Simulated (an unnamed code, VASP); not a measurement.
**Two plane-wave programs on CCl2F2**

```
CELL_PARAMETERS angstrom
4.26862 0.00000 0.00000
-2.13431 3.69674 0.00000
0.00000 0.00000 6.84396
ATOMIC_POSITIONS crystal
C 0.00000 0.00000 0.00000
Cl 0.33333 0.66667 0.36944
Cl 0.66667 0.33333 0.63056
F 0.33333 0.66667 0.76793
F 0.66667 0.33333 0.23207
```

Alike in both runs: task relaxation of cell and atoms; functional PBE; k mesh 6 × 6 × 4; occupations gaussian, width 0.1 eV; no spin polarisation.

```csv
,VASP,unnamed code
version,VASP 6.6.1,unnamed code
potentials or method,"VASP PAW PBE potentials, release 64 (C, Cl, F), cutoff 600 eV","scalar-relativistic, plane waves, PAW"
valence electrons in the cell,32,32
```

The unnamed code gave:

| Item | Value |
| --- | --- |
| gap on the k mesh at the Fermi level, each at its own relaxed structure (eV) | none |
| relaxed volume (Å³/atom) | 18.14 |
| relaxed cell length with the largest relative difference (Å) | 13.043 |

Problem. Which values does VASP return?

Solution. gap on the k mesh at the Fermi level, each at its own relaxed structure (eV): none; relaxed volume (Å³/atom): 14.89; relaxed cell length with the largest relative difference (Å): 9.031.

A gap of «none» marks a metal or a gap that the smearing closes. One of these differences is far larger than is usual between the two programs; its cause wasn't traced.

Noted on VASP's run: the volume moved by over 15 %.

Wall times: PBE cell relaxation in the unnamed code, 1.7 min on one thread of Arm Neoverse V2. The hosts were shared with other jobs. The unnamed code was a development build.
